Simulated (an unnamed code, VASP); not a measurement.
One calculation of Ti3Ge2, two programs

INCAR

```
SYSTEM = Ti3Ge2
PREC = Accurate ; ENCUT = 620
EDIFF = 1E-6 ; ISMEAR = 0
SIGMA = 0.1 ; LREAL = .FALSE.
LASPH = .TRUE. ; NELM = 300
ALGO = All ; ISIF = 2
LWAVE = .FALSE. ; LCHARG = .TRUE.
ISPIN = 2 ; MAGMOM = 1 1 1 0 0
LORBIT = 11 ; LMAXMIX = 4
GGA = PE ; LVHAR = .TRUE.
NBANDS = 44 ; GGA_COMPAT = .FALSE.
ISEARCH = 1 ; KPAR = 4
```

Contents of KPOINTS:

```
regular mesh
0
G
  4 4 4
  0 0 0
```

POSCAR

```
Ti3Ge2
1.0
    4.6629948712      0.0000000000      0.0000000000
    0.0000000000      4.6629948712      0.0000000000
    0.0000000000      0.0000000000      4.6629948712
Ti Ge
3 2
Direct
    0.5000000000      0.0000000000      0.0000000000
    0.0000000000      0.5000000000      0.0000000000
    0.0000000000      0.0000000000      0.5000000000
    0.0000000000      0.0000000000      0.0000000000
    0.5000000000      0.5000000000      0.5000000000
```

Input for the unnamed code:

```yaml
crystal:
  lattice:
    - [4.6629948712, 0.0, 0.0]
    - [0.0, 4.6629948712, 0.0]
    - [0.0, 0.0, 4.6629948712]
  atoms:
    - { symbol: Ti, position: [0.5, 0.0, 0.0], spin: 1.0 }
    - { symbol: Ti, position: [0.0, 0.5, 0.0], spin: 1.0 }
    - { symbol: Ti, position: [0.0, 0.0, 0.5], spin: 1.0 }
    - { symbol: Ge, position: [0.0, 0.0, 0.0] }
    - { symbol: Ge, position: [0.5, 0.5, 0.5] }
basis:
  ecutwfc: 420
kpoints:
  mp_grid: { grid: [4, 4, 4] }
hamiltonian:
  xc: pbe
scf:
  occupations: { method: gaussian, width: 0.1 }
  lower_state_search: "off"
output:
  forces: true
  stress: true
  eigenvalues: true
  populations: true
magnetization:
  spin_polarized: true
```

Alike in both runs: task single point; functional PBE; k mesh 4 × 4 × 4; occupations gaussian, width 0.1 eV; collinear spin.

```csv
,VASP,unnamed code
version,VASP 6.6.1,unnamed code
potentials or method,"VASP PAW PBE potentials, release 64 (Ti_sv, Ge_d)","scalar-relativistic, plane waves, PAW"
plane-wave cutoff (eV),620,420
valence electrons in the cell,64,64
```

VASP gave:

| Item | Value |
| --- | --- |
| gap on the k mesh at the Fermi level (eV) | none |
| pressure (GPa) | 0.4 |
| net moment per atom (μB) | 0.00 |

Task: What did the unnamed code give for the same quantities?

Result: gap on the k mesh at the Fermi level (eV): none; pressure (GPa): 0.3; net moment per atom (μB): 0.00.

A gap of «none» marks a metal or a gap that the smearing closes. With one functional, cell and mesh, what is left measures potentials, basis and numerics. The unnamed code's warnings: seeded moment not kept.

Run times:

- unnamed code: 28 s of wall time on 1 thread of an AMD EPYC (Zen 3), started by `dft run input.yaml --threads 1 --pin off --max-ram 2560MiB --backend cpu --events-out ev --progress --plain --runs-dir out`.

Each run was timed once on a host shared with other jobs, which can slow it. A time includes anything else that the run computed. The unnamed code was a development build.
